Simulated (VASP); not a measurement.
# TaS2 in VASP: further runs

Runs on TaS2. Level: PBE+D3(BJ). Tasks: single point.

Everything below comes from runs of VASP 6.6.1. Logs are shortened: lines on timing, memory, paths and dates and some standing lists are left out, and cuts for length are marked.

## (1) The cell of the first run

The cell holds a slab with vacuum, 3 atoms: a = 3.277 Å, b = 3.277 Å, c = 32.000 Å, α = 90.00°, β = 90.00°, γ = 120.00°.

## (2) Single point, PBE+D3(BJ)

INCAR

```
  PREC = Accurate
  ENCUT = 400
  EDIFF = 1E-6
  ISMEAR = 0
  SIGMA = 0.1
  LREAL = False
  LASPH = True
  NELM = 120
  ALGO = Normal
  ISIF = 2
  LWAVE = False
  LCHARG = False
  LDIPOL = True
  IDIPOL = 3
  DIPOL = 0.5 0.5 0.500
  GGA = PE
  IVDW = 12
  NBANDS = 18
  GGA_COMPAT = False
  NELMDL = -8
```

KPOINTS

```
regular mesh
0
Gamma
  15 15 1
```

POSCAR

```
TaS2
1.0
    3.2770000000      0.0000000000      0.0000000000
   -1.6385000000      2.8379652482      0.0000000000
    0.0000000000      0.0000000000     32.0000000000
Ta S
1 2
Direct
    0.0000000000      0.0000000000      0.5000000000
    0.3333333333      0.6666666667      0.5444375000
    0.6666666667      0.3333333333      0.4555625000
```

Potentials or basis: VASP PAW PBE potentials, release 64 (Ta_pv, S).

The run is started by

```sh
$ cat potpaw_PBE.64/Ta_pv/POTCAR potpaw_PBE.64/S/POTCAR > POTCAR
$ mpirun -np 1 vasp_std > vasp.out
```

OUTCAR:

```text
PREC = Accurate
   ENCUT = 400
   EDIFF = 1E-6
   ISMEAR = 0
   LREAL = False
   LASPH = True
   NELM = 120
   ISIF = 2
   GGA = PE
   IVDW = 12
   NELMDL = -8
 IVDW          = 12

 ion  position               nearest neighbor table
   1  0.000  0.000  0.500-   2 2.37   3 2.37   2 2.37   3 2.37   3 2.37   2 2.37
   2  0.333  0.667  0.544-   1 2.37   1 2.37   1 2.37
   3  0.667  0.333  0.456-   1 2.37   1 2.37   1 2.37

  LATTYP: Found a hexagonal cell.
 ALAT       =     3.2770000000
 C/A-ratio  =     9.7650289899

  Lattice vectors:

 A1 = (   3.2770000000,   0.0000000000,   0.0000000000)
 A2 = (  -1.6385000000,   2.8379652482,   0.0000000000)
 A3 = (   0.0000000000,   0.0000000000,  32.0000000000)

Analysis of symmetry for initial positions (statically):
=====================================================================
 Subroutine PRICEL returns:
 Original cell was already a primitive cell.

 Routine SETGRP: Setting up the symmetry group for a
 hexagonal supercell.

 Subroutine GETGRP returns: Found 12 space group operations
 (whereof 12 operations were pure point group operations)
 out of a pool of 24 trial point group operations.

The static configuration has the point symmetry D_3d.

Analysis of symmetry for dynamics (positions and initial velocities):
=====================================================================
 Subroutine PRICEL returns:
 Original cell was already a primitive cell.

 Routine SETGRP: Setting up the symmetry group for a
 hexagonal supercell.

 Subroutine GETGRP returns: Found 12 space group operations
 (whereof 12 operations were pure point group operations)
 out of a pool of 24 trial point group operations.

The dynamic configuration has the point symmetry D_3d.

 Subroutine INISYM returns: Found 12 space group operations
 (whereof 12 operations are pure point group operations),
 and found     1 'primitive' translations

----------------------------------------------------------------------------------------

                                     Primitive cell

  volume of cell :     297.6004

  direct lattice vectors                    reciprocal lattice vectors
     3.277000000  0.000000000  0.000000000     0.305157156  0.176182566  0.000000000
    -1.638500000  2.837965248  0.000000000     0.000000000  0.352365132  0.000000000
     0.000000000  0.000000000 32.000000000     0.000000000  0.000000000  0.031250000

  length of vectors
     3.277000000  3.277000000 32.000000000     0.352365132  0.352365132  0.031250000

  position of ions in fractional coordinates (direct lattice)
     0.000000000  0.000000000  0.500000000
     0.333333333  0.666666667  0.544437500
     0.666666667  0.333333333  0.455562500

  ion indices of the primitive-cell ions
   primitive index   ion index
                 1           1
                 2           2
                 3           3

----------------------------------------------------------------------------------------

 KPOINTS: regular mesh

Automatic generation of k-mesh.
 Grid dimensions read from file:
 generate k-points for:   15   15    1

 Generating k-lattice:

  Cartesian coordinates                     Fractional coordinates (reciprocal lattice)
     0.020343810  0.011745504  0.000000000     0.066666667  0.000000000  0.000000000
     0.000000000  0.023491009  0.000000000     0.000000000  0.066666667  0.000000000
     0.000000000  0.000000000  0.031250000     0.000000000  0.000000000  1.000000000

  Length of vectors
     0.023491009  0.023491009  0.031250000

  Shift w.r.t. Gamma in fractional coordinates (k-lattice)
     0.000000000  0.000000000  0.000000000

 Subroutine IBZKPT returns following result:
 ===========================================

 Found     27 irreducible k-points:

 Following reciprocal coordinates:
            Coordinates               Weight
  0.000000  0.000000  0.000000      1.000000
  0.066667  0.000000  0.000000      6.000000
  0.133333  0.000000  0.000000      6.000000
  0.200000  0.000000  0.000000      6.000000
  0.266667  0.000000  0.000000      6.000000
  0.333333  0.000000  0.000000      6.000000
[... 16 lines left out ...]
  0.333333  0.200000  0.000000     12.000000
  0.400000  0.200000  0.000000      6.000000
 [... further k-points ...]
   k-points           NKPTS =     27   k-points in BZ     NKDIM =     27   number of bands    NBANDS=     18
   number of dos      NEDOS =    301   number of ions     NIONS =      3
   total plane-waves  NPLWV = 120960
   dimension x,y,z NGX =    24 NGY =   24 NGZ =  210
   dimension x,y,z NGXF=    48 NGYF=   48 NGZF=  420
   ions per type =               1   2
   NGX,Y,Z   is equivalent  to a cutoff of  12.18, 12.18, 10.91 a.u.
   NGXF,Y,Z  is equivalent  to a cutoff of  24.35, 24.35, 21.82 a.u.
 SYSTEM =  unknown system
   PREC   = accura    normal or accurate (medium, high low for compatibility)
   ISTART =      0    job   : 0-new  1-cont  2-samecut
   ICHARG =      2    charge: 1-file 2-atom 10-const
   ISPIN  =      1    spin polarized calculation?
   LNONCOLLINEAR =      F non collinear calculations
   LSORBIT =      F    spin-orbit coupling
   LASPH  =      T    aspherical Exc in radial PAW
   ENCUT  =  400.0 eV  29.40 Ry    5.42 a.u.   5.34  5.34 52.18*2*pi/ulx,y,z
   NELM   =    120;   NELMIN=  2; NELMDL= -8     # of ELM steps
   EDIFF  = 0.1E-05   stopping-criterion for ELM
   LREAL  =      F    real-space projection
   EDIFFG = 0.1E-04   stopping-criterion for IOM
   NSW    =      0    number of steps for IOM
   IBRION =     -1    ionic relax: 0-MD 1-quasi-New 2-CG
   NFREE  =      0    steps in history (QN), initial steepest desc. (CG)
   ISIF   =      2    stress and relaxation
   ISYM   =      2    0-nonsym 1-usesym 2-fastsym
   POTIM  = 0.5000    time-step for ionic-motion
   TEBEG  =    0.0;   TEEND  =   0.0 temperature during run
   PSTRESS=    0.0 pullay stress
   NELECT =      23.0000    total number of electrons
   NUPDOWN=      -1.0000    fix difference up-down
   EMIN   =  10.00;   EMAX   =-10.00  energy-range for DOS
   EFERMI =   0.00;   METHOD = LEGACY
   ISMEAR =     0;   SIGMA  =   0.10  broadening in eV -4-tet -1-fermi 0-gaus
   EFERMI_NEDOS =   21; number of points for ismear=-14 and -15
   IALGO  =     38    algorithm
   IMIX   =      4    mixing-type and parameters
     AMIX     =   0.40;   BMIX     =  1.00
     AMIX_MAG =   1.60;   BMIX_MAG =  1.00
  volume/ion in A,a.u.               =      99.20       669.44
  Fermi-wavevector in a.u.,A,eV,Ry     =   0.697332  1.317766  6.616132  0.486272
  Thomas-Fermi vector in A             =   1.780630
   LORBIT       =      0    0 simple, 1 ext, 2 COOP (PROOUT), +10 PAW based schemes
   GGA     = PE    functional components
   LHFCALC =     F    Hartree Fock is set to
   AEXX    =    0.0000 exact exchange contribution
   IVDW    =    12    specifies the selected vdW correction
   LEPSILON=     F    determine dielectric tensor
   LRPA    =     F    only Hartree local field effects (RPA)
 non-spin polarized calculation
 Gauss-broadening in eV      SIGMA  =   0.10
  energy-cutoff  :      400.00
  volume of cell :      297.60
 maximum number of plane-waves:      5469
 NGX is ok and might be reduce to    24
   NGX = 11   NGY = 11   NGZ =105

 number of electron      22.9999996 magnetization

 dipolmoment           0.000000      0.000000     -0.000000 electrons x Angstroem

 Free energy of the ion-electron system (eV)
  ---------------------------------------------------
  ext. energy  EPLUGINS =         0.00000000
  ---------------------------------------------------
  free energy    TOTEN  =       -22.65301881 eV

  energy without entropy =      -22.64448991  energy(sigma->0) =      -22.64875436

 E-fermi :  -2.8946     XC(G=0):  -2.2907

 val. band max:       -2.9382732445   @ k =   0.3333   0.1333   0.0000
 cond. band min:      -2.8869213934   @ k =   0.1333   0.0000   0.0000
 fundamental gap:      0.0513518511
 Fermi energy:        -2.8946025378

 k-point     1 :       0.0000    0.0000    0.0000
  band No.  band energies     occupation
      1     -38.0665      2.00000
      2     -37.9871      2.00000
      3     -37.9871      2.00000
      4     -18.3604      2.00000
      5     -16.3670      2.00000
      6      -9.6224      2.00000
[... 10 lines left out ...]
     17       1.8129      0.00000
     18       1.8129      0.00000

 k-point     2 :       0.0667    0.0000    0.0000
  band No.  band energies     occupation
      1     -38.0630      2.00000
      2     -38.0050      2.00000
      3     -37.9911      2.00000
      4     -18.2802      2.00000
      5     -16.3683      2.00000
      6      -9.5361      2.00000
[... 10 lines left out ...]
     17       1.7011      0.00000
     18       1.7608      0.00000

 k-point     3 :       0.1333    0.0000    0.0000
  band No.  band energies     occupation
      1     -38.0564      2.00000
      2     -38.0519      2.00000
      3     -38.0023      2.00000
      4     -18.0483      2.00000
      5     -16.3720      2.00000
      6      -9.2883      2.00000
[... 10 lines left out ...]
     17       1.9802      0.00000
     18       2.0276      0.00000

 k-point     4 :       0.2000    0.0000    0.0000
  band No.  band energies     occupation
      1     -38.1286      2.00000
      2     -38.0382      2.00000
      3     -38.0188      2.00000
      4     -17.6926      2.00000
      5     -16.3740      2.00000
      6      -8.9508      2.00000
[... 375 lines left out ...]
      4     -16.4189      2.00000
      5     -16.2210      2.00000
      6      -9.1952      2.00000
[... 10 lines left out ...]
     17       3.8931      0.00000
     18       4.3927      0.00000

 k-point    23 :       0.3333    0.2000    0.0000
  band No.  band energies     occupation
      1     -38.3300      2.00000
      2     -38.1572      2.00000
      3     -37.9809      2.00000
      4     -16.3917      2.00000
      5     -15.9479      2.00000
      6      -9.5819      2.00000
[... 10 lines left out ...]
     17       3.9291      0.00000
     18       4.5885      0.00000

 k-point    24 :       0.4000    0.2000    0.0000
  band No.  band energies     occupation
      1     -38.3376      2.00000
      2     -38.1664      2.00000
      3     -37.9780      2.00000
      4     -16.3885      2.00000
      5     -15.8374      2.00000
      6      -9.7267      2.00000
[... 10 lines left out ...]
     17       3.9988      0.00000
     18       4.5029      0.00000

 [... further k-points ...]

------------------------ aborting loop because EDIFF is reached ----------------------------------------

 vacuum level on the upper side and lower side of the slab       (xc-potential included)        -0.007        -0.007

 Edisp (eV)   -0.91503

 E8    (eV) :    -0.4181

  FORCE on cell =-STRESS in cart. coord.  units (eV):
  Direction    XX          YY          ZZ          XY          YZ          ZX
  --------------------------------------------------------------------------------------
  -------------------------------------------------------------------------------------
  Total       5.90151     5.90151     7.95158    -0.00000    -0.00000    -0.00000
  in kB      31.77166    31.77166    42.80853    -0.00000    -0.00000    -0.00000
  external pressure =       35.45 kB  Pullay stress =        0.00 kB

 VOLUME and BASIS-vectors are now :
 -----------------------------------------------------------------------------
  energy-cutoff  :      400.00
  volume of cell :      297.60
      direct lattice vectors                 reciprocal lattice vectors
     3.277000000  0.000000000  0.000000000     0.305157156  0.176182566  0.000000000
    -1.638500000  2.837965248  0.000000000     0.000000000  0.352365132  0.000000000
     0.000000000  0.000000000 32.000000000     0.000000000  0.000000000  0.031250000

 POSITION                                       TOTAL-FORCE (eV/Angst)
 -----------------------------------------------------------------------------------
      0.00000      0.00000     16.00000         0.000000      0.000000      0.000000
     -0.00000      1.89198     17.42200        -0.000000      0.000000      2.806825
      1.63850      0.94599     14.57800         0.000000     -0.000000     -2.806825
 -----------------------------------------------------------------------------------
    total drift:                                0.000000     -0.000000      0.000000

  FREE ENERGIE OF THE ION-ELECTRON SYSTEM (eV)
  ---------------------------------------------------
  free  energy   TOTEN  =       -23.5680444936 eV

  energy  without entropy=      -23.5595155912  energy(sigma->0) =      -23.56378004

 vacuum level on the upper side and lower side of the slab         2.017         2.017
```

Wall time 3.3 min (1 thread of Intel Xeon 8481C, shared host); peak memory 0.38 GiB.

Results:

```yaml
Free_energy: -23.5680 eV
Largest_force: 2.807 eV/Å
Band_gap_on_the_k_mesh: zero (an odd number of electrons rules out a gap without spin polarisation)
Dispersion_energy_per_atom: -0.305 eV
```

Forces on the atoms (eV/Å):
```
Ta   0.000  0.000  0.000
S    0.000  0.000  2.807
S    0.000  0.000 -2.807
```

Levels at points of the mesh, in eV from the Fermi level:
| k point | band 8 | band 9 | band 10 | band 11 | band 12 | band 13 | band 14 | band 15 |
| --- | --- | --- | --- | --- | --- | --- | --- | --- |
| (0.00, 0.00, 0.00) | -4.60 | -2.73 | -0.80 | -0.80 | -0.07 | -0.07 | 0.65 | 4.45 |

Caveat: spin-orbit coupling is left out, which moves the levels of the heavy elements; an odd number of electrons without spin polarisation forces a metal; a magnetic or distorted state may lie lower.

(Part 1 of 2 ends here.)

The gap in the log of VASP goes by the Fermi energy; the results here count the filled bands.